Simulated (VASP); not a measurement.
Here is a VASP 6.6.1 calculation.

INCAR

```
  ALGO = Normal
  EDIFF = 1E-6
  ENCUT = 520
  GGA = PE
  ISIF = 2
  ISMEAR = -1
  ISPIN = 2
  LASPH = True
  LCHARG = False
  LMAXMIX = 4
  LORBIT = 11
  LREAL = False
  LWAVE = False
  MAGMOM = 1.5
  NBANDS = 15
  NELM = 150
  PREC = Accurate
  SIGMA = 0.08
```

The input KPOINTS:

```
k-points
0
Gamma
  18 18 18
```

File POSCAR:

```
Ni
1.0
   -1.3871173401      1.3871173401      1.4289382394
    1.3871173401     -1.3871173401      1.4289382394
    1.3871173401      1.3871173401     -1.4289382394
Ni
1
Direct
    0.0000000000      0.0000000000      0.0000000000
```

Potentials or basis: VASP PAW PBE potentials, release 64 (Ni).

Command:

```sh
$ cat potpaw_PBE.64/Ni/POTCAR > POTCAR
$ mpirun -np 1 vasp_std > vasp.out
```

Question: Predict the site moments.

Answer: Ni +0.57 μB.

Question: Predict the net moment.

Answer: 0.56 μB per cell.

Question: Estimate the pressure.

Answer: 0.0 GPa.

Stress tensor (GPa, compression positive):
```
-0.80  0.00  0.00
 0.00 -0.80  0.00
 0.00  0.00  1.47
```

Run time: the PBE single point behind this needed 2 min on one MPI rank of AMD EPYC 7R13 (Zen 3). The host was shared, so the time is rough.
